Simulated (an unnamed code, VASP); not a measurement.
# Co in VASP and in the unnamed code

```xyz
1
Lattice="2.2848 0.0000 0.0000 0.0000 2.2848 0.0000 0.0000 0.0000 2.2848" Properties=species:S:1:pos:R:3 pbc="T T T"
Co    0.0000    0.0000    0.0000
```

Alike in both runs: task single point; functional LDA; k mesh 16 × 16 × 16; occupations fermi-dirac, width 0.05 eV; collinear spin.

|  | VASP | unnamed code |
| --- | --- | --- |
| version | VASP 6.6.1 | unnamed code |
| potentials or method | VASP PAW LDA potentials, release 64 (Co_sv) | plane waves (420 eV) with PAW, scalar-relativistic |
| plane-wave cutoff (eV) | 690 | 420 |
| valence electrons in the cell | 17 | 17 |

The unnamed code gave:

```
pressure (GPa)                                                : -6.2
net moment per atom (μB)                                      : 1.63
size of the moment on the site where the two differ most (μB) : 1.62
```

Q: What did VASP give for the same quantities?

A: Pressure (GPa): -7.8; net moment per atom (μB): 1.58; size of the moment on the site where the two differ most (μB): 1.56.

The unnamed code warns that its potentials were made for another functional, while VASP's fit it. LDA's correlation is that of Perdew and Zunger in VASP and of Perdew and Wang (1992) in the unnamed code. Site moments also hang on the region over which each program counts them.

Cost of the runs:

- unnamed code: 2.9 s of wall time on 2 threads of an Arm Neoverse V2.

Each time is that of a single run on a shared host, so it is rough. A run may also have computed things that aren't shown. The unnamed code was a development build. These times show the scale of the cost.
